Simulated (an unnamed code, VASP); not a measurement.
**One calculation of Sr, two programs**

```
Sr
1.0
    -3.70636    3.70636    2.02088
     3.70636   -3.70636    2.02088
     3.70636    3.70636   -2.02088
Sr
2
Direct
  0.75000 0.25000 0.50000
  0.00000 0.00000 0.00000
```

Alike in both runs: task electric field gradients; functional r2SCAN; k mesh 12 × 12 × 12; occupations fermi-dirac, width 0.05 eV; no spin polarisation.

```csv
,VASP,unnamed code
version,VASP 6.6.1,unnamed code
potentials or method,"VASP PAW PBE potentials, release 64 (Sr_sv)","PAW with the unnamed code's default frozen-core files, scalar-relativistic"
plane-wave cutoff (eV),520,500
valence electrons in the cell,20,20
```

|  | VASP | unnamed code | unnamed code less VASP |
| --- | --- | --- | --- |
| pressure (GPa) | 0.0 | 0.0 | 0.00 |
| traceless stress, the component that is largest in VASP (GPa) | -0.12 | -0.12 | +0.002 |
| size of Vzz on the site where it differs most (V/Å²) | 0.2 | 0.2 | -0.07 |

VASP's potentials were made for PBE, not for r2SCAN.
